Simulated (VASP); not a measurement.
# In3BiN2 (P6mm) in VASP: single point with PBE

Aim: the single point of In3BiN2 with PBE.

Program: VASP 6.6.1. These are calculated values, not measurements. Logs are shortened: lines on timing, memory, paths and dates and some standing lists are left out, and cuts for length are marked.

**1. The cell of the first run**

The structure is hexagonal, space group P6mm (No. 183). The conventional cell has a = 6.347 Å, b = 6.347 Å, c = 3.333 Å, α = 90.00°, β = 90.00°, γ = 120.00°. In (site symmetry 2mm) has 4 N at 2.27 to 2.71 Å within 3.0 Å. Within 4.3 Å of Bi (site symmetry 6mm) lie 12 In at 3.25 to 4.13 Å and 2 Bi at 3.33 Å and 12 N at 3.89 to 4.19 Å. N (site symmetry 3m) has 6 In at 2.27 to 2.71 Å within 3.0 Å.

The cell was generated, and may not be a known phase.

**2. Single point, PBE**

Contents of INCAR:

```
SYSTEM = In3BiN2
ALGO = Normal ; EDIFF = 1E-6
ENCUT = 600 ; GGA = PE
GGA_COMPAT = .False. ; ISIF = 2
ISMEAR = 0 ; LASPH = .True.
LCHARG = .False. ; LREAL = .False.
LWAVE = .False. ; NBANDS = 41
NELM = 120 ; PREC = Accurate
SIGMA = 0.15
```

Contents of KPOINTS:

```
k-points
0
Gamma
  3 3 3
  0 0 0
```

Contents of POSCAR:

```
In3BiN2
1.0
    6.3473415563     -0.0000000031      0.0000000000
   -3.1736707754      5.4969590358      0.0000000000
    0.0000000000      0.0000000000      3.3328387101
In Bi N
3 1 2
Direct
    0.0000000000      0.5000000000      0.9603231025
    0.5000000000      0.0000000000      0.9603231025
    0.5000000000      0.5000000000      0.9603231025
    0.0000000000      0.0000000000      0.1675536072
    0.6666666667      0.3333333333      0.5607359977
    0.3333333333      0.6666666667      0.5607359977
```

Potentials or basis: VASP PAW PBE potentials, release 64 (In_d, Bi_d, N).

Run with:

```
> cat potpaw_PBE.64/In_d/POTCAR potpaw_PBE.64/Bi_d/POTCAR potpaw_PBE.64/N/POTCAR > POTCAR
> mpirun -np 1 vasp_std > vasp.out
```

OUTCAR:

```text
SYSTEM = In3BiN2
   EDIFF = 1E-6
   ENCUT = 600
   GGA = PE
   ISIF = 2
   ISMEAR = 0
   LASPH = .True.
   LREAL = .False.
   NELM = 120
   PREC = Accurate

 ion  position               nearest neighbor table
   1  0.000  0.500  0.960-   5 2.27   6 2.27   5 2.71   6 2.71   3 3.17   3 3.17   2 3.17   2 3.17
                             4 3.25   4 3.25
   2  0.500  0.000  0.960-   5 2.27   6 2.27   5 2.71   6 2.71   3 3.17   3 3.17   1 3.17   1 3.17
                             4 3.25   4 3.25
   3  0.500  0.500  0.960-   5 2.27   6 2.27   5 2.71   6 2.71   2 3.17   2 3.17   1 3.17   1 3.17
                             4 3.25   4 3.25
   4  0.000  0.000  0.168-   1 3.25   1 3.25   2 3.25   2 3.25   3 3.25   3 3.25
   5  0.667  0.333  0.561-   2 2.27   1 2.27   3 2.27   2 2.71   1 2.71   3 2.71
   6  0.333  0.667  0.561-   2 2.27   1 2.27   3 2.27   2 2.71   1 2.71   3 2.71

  LATTYP: Found a hexagonal cell.
 ALAT       =     6.3473415563
 C/A-ratio  =     0.5250763143

  Lattice vectors:

 A1 = (   6.3473415563,  -0.0000000031,   0.0000000000)
 A2 = (  -3.1736707754,   5.4969590358,   0.0000000000)
 A3 = (   0.0000000000,   0.0000000000,   3.3328387101)

Analysis of symmetry for initial positions (statically):
=====================================================================
 Subroutine PRICEL returns:
 Original cell was already a primitive cell.

 Routine SETGRP: Setting up the symmetry group for a
 hexagonal supercell.

 Subroutine GETGRP returns: Found 12 space group operations
 (whereof 12 operations were pure point group operations)
 out of a pool of 24 trial point group operations.

The static configuration has the point symmetry C_6v.

Analysis of symmetry for dynamics (positions and initial velocities):
=====================================================================
 Subroutine PRICEL returns:
 Original cell was already a primitive cell.

 Routine SETGRP: Setting up the symmetry group for a
 hexagonal supercell.

 Subroutine GETGRP returns: Found 12 space group operations
 (whereof 12 operations were pure point group operations)
 out of a pool of 24 trial point group operations.

The dynamic configuration has the point symmetry C_6v.

 Subroutine INISYM returns: Found 12 space group operations
 (whereof 12 operations are pure point group operations),
 and found     1 'primitive' translations

----------------------------------------------------------------------------------------

                                     Primitive cell
[... 84 lines left out ...]
   IBRION =     -1    ionic relax: 0-MD 1-quasi-New 2-CG
   NFREE  =      0    steps in history (QN), initial steepest desc. (CG)
   ISIF   =      2    stress and relaxation
   ISYM   =      2    0-nonsym 1-usesym 2-fastsym
   POTIM  = 0.5000    time-step for ionic-motion
   TEBEG  =    0.0;   TEEND  =   0.0 temperature during run
   PSTRESS=    0.0 pullay stress
   NELECT =      64.0000    total number of electrons
   NUPDOWN=      -1.0000    fix difference up-down
   EMIN   =  10.00;   EMAX   =-10.00  energy-range for DOS
   EFERMI =   0.00;   METHOD = LEGACY
   ISMEAR =     0;   SIGMA  =   0.15  broadening in eV -4-tet -1-fermi 0-gaus
   EFERMI_NEDOS =   21; number of points for ismear=-14 and -15
   IALGO  =     38    algorithm
   IMIX   =      4    mixing-type and parameters
     AMIX     =   0.40;   BMIX     =  1.00
     AMIX_MAG =   1.60;   BMIX_MAG =  1.00
  volume/ion in A,a.u.               =      19.38       130.79
  Fermi-wavevector in a.u.,A,eV,Ry     =   1.341607  2.535269 24.489248  1.799909
  Thomas-Fermi vector in A             =   2.469827
   LORBIT       =      0    0 simple, 1 ext, 2 COOP (PROOUT), +10 PAW based schemes
   GGA     = PE    functional components
   LHFCALC =     F    Hartree Fock is set to
   AEXX    =    0.0000 exact exchange contribution
   IVDW    =     0    specifies the selected vdW correction
   LEPSILON=     F    determine dielectric tensor
   LRPA    =     F    only Hartree local field effects (RPA)
 non-spin polarized calculation
 Gauss-broadening in eV      SIGMA  =   0.15
  energy-cutoff  :      600.00
  volume of cell :      116.29
 maximum number of plane-waves:      3925
 NGX is ok and might be reduce to    54

 number of electron      64.0000011 magnetization

 Free energy of the ion-electron system (eV)
  ---------------------------------------------------
  ext. energy  EPLUGINS =         0.00000000
  ---------------------------------------------------
  free energy    TOTEN  =       -24.97741710 eV

  energy without entropy =      -24.94617936  energy(sigma->0) =      -24.96179823

 E-fermi :   7.8719     XC(G=0): -10.7255

 val. band max:        7.7991167802   @ k =   0.3333   0.3333   0.0000
 cond. band min:       7.9450747494   @ k =   0.3333   0.0000   0.0000
 fundamental gap:      0.1459579692
 Fermi energy:         7.8718520348

 k-point     1 :       0.0000    0.0000    0.0000
  band No.  band energies     occupation
      1     -14.5306      2.00000
      2     -14.4567      2.00000
      3     -14.4567      2.00000
      4     -14.3783      2.00000
      5     -14.3783      2.00000
      6      -8.0682      2.00000
[... 253 lines left out ...]
     40      13.0474      0.00000
     41      14.4687      0.00000

------------------------ aborting loop because EDIFF is reached ----------------------------------------

  FORCE on cell =-STRESS in cart. coord.  units (eV):
  Direction    XX          YY          ZZ          XY          YZ          ZX
  --------------------------------------------------------------------------------------
  -------------------------------------------------------------------------------------
  Total        0.1637709      0.1637709     -0.3602693      0.0000000      0.0000000      0.0000000
  in kB        2.2564135      2.2564135     -4.9637422      0.0000000      0.0000000      0.0000000
  external PRESSURE =      -0.1503051 kB  Pullay stress =       0.0000000 kB

 VOLUME and BASIS-vectors are now :
 -----------------------------------------------------------------------------
  energy-cutoff  :      600.00
  volume of cell :      116.29
      direct lattice vectors                 reciprocal lattice vectors
     6.347341556 -0.000000003  0.000000000     0.157546272  0.090959383  0.000000000
    -3.173670775  5.496959036  0.000000000     0.000000000  0.181918765  0.000000000
     0.000000000  0.000000000  3.332838710     0.000000000  0.000000000  0.300044523

 POSITION                                       TOTAL-FORCE (eV/Angst)
 -----------------------------------------------------------------------------------
     -1.58684      2.74848      3.20060        -0.000000     -0.000000      0.040722
      3.17367     -0.00000      3.20060        -0.000000     -0.000000      0.040722
      1.58684      2.74848      3.20060         0.000000     -0.000000      0.040722
      0.00000      0.00000      0.55843         0.000000      0.000000     -0.041454
      3.17367      1.83232      1.86884        -0.000000      0.000000     -0.040357
      0.00000      3.66464      1.86884         0.000000     -0.000000     -0.040357
 -----------------------------------------------------------------------------------
    total drift:                               -0.000000     -0.000000     -0.000730

  FREE ENERGIE OF THE ION-ELECTRON SYSTEM (eV)
  ---------------------------------------------------
  free  energy   TOTEN  =       -24.9774171000 eV

  energy  without entropy=      -24.9461793573  energy(sigma->0) =      -24.96179823
```

OSZICAR:

```text
N       E                     dE             d eps       ncg     rms          rms(c)
DAV:   1     0.746676264763E+03    0.74668E+03   -0.32229E+04   492   0.233E+03
DAV:   2     0.869965186808E+02   -0.65968E+03   -0.63283E+03   492   0.575E+02
DAV:   3    -0.214744196517E+02   -0.10847E+03   -0.10313E+03   573   0.227E+02
DAV:   4    -0.298528163367E+02   -0.83784E+01   -0.82330E+01   623   0.618E+01
DAV:   5    -0.302369177715E+02   -0.38410E+00   -0.38380E+00   680   0.124E+01    0.144E+01
DAV:   6    -0.256729156190E+02    0.45640E+01   -0.21450E+01   807   0.410E+01    0.109E+01
DAV:   7    -0.250042339224E+02    0.66868E+00   -0.42562E+00   624   0.126E+01    0.396E+00
DAV:   8    -0.250003028193E+02    0.39311E-02   -0.11300E+00   624   0.444E+00    0.139E+00
DAV:   9    -0.249829239711E+02    0.17379E-01   -0.85065E-02   766   0.329E+00    0.873E-01
DAV:  10    -0.249774047507E+02    0.55192E-02   -0.23009E-02   728   0.155E+00    0.190E-01
DAV:  11    -0.249773494689E+02    0.55282E-04   -0.47931E-03   695   0.563E-01    0.125E-01
DAV:  12    -0.249774113103E+02   -0.61841E-04   -0.57341E-04   688   0.176E-01    0.598E-02
DAV:  13    -0.249774169784E+02   -0.56681E-05   -0.11741E-04   752   0.108E-01    0.208E-02
DAV:  14    -0.249774171842E+02   -0.20584E-06   -0.17087E-05   664   0.367E-02    0.838E-03
DAV:  15    -0.249774171000E+02    0.84198E-07   -0.21863E-06   448   0.889E-03
   1 F= -.24977417E+02 E0= -.24961798E+02  d E =-.312377E-01
```

It took 71 s on 1 thread of Intel Xeon 8481C, shared host; peak memory 0.27 GiB.

What came out:

| Quantity | Value |
| --- | --- |
| Free energy | -24.9774 eV |
| Pressure | 0.0 GPa |
| Largest force | 0.041 eV/Å |
| Band gap on the k mesh | zero (bands 32 and 33 overlap by 0.20 eV) |

Forces in eV/Å, atoms in the order of the input:
```
In   0.000  0.000  0.041
In   0.000  0.000  0.041
In   0.000  0.000  0.041
Bi   0.000  0.000 -0.041
N    0.000  0.000 -0.040
N    0.000  0.000 -0.040
```

Stress tensor (GPa, compression positive):
```
 0.23  0.00  0.00
 0.00  0.23  0.00
 0.00  0.00 -0.50
```

Levels at points of the mesh, in eV from the Fermi level:
```tsv
k point	band 29	band 30	band 31	band 32	band 33	band 34	band 35	band 36
(0.00, 0.00, 0.00)	-2.01	-1.32	-1.31	-1.31	2.31	2.31	2.57	4.41
```

Caveat: the k points lie up to 0.63 Å⁻¹ apart; spin-orbit coupling is left out, which moves the levels of the heavy elements.

The gap in the log of VASP goes by the Fermi energy; the results here count the filled bands.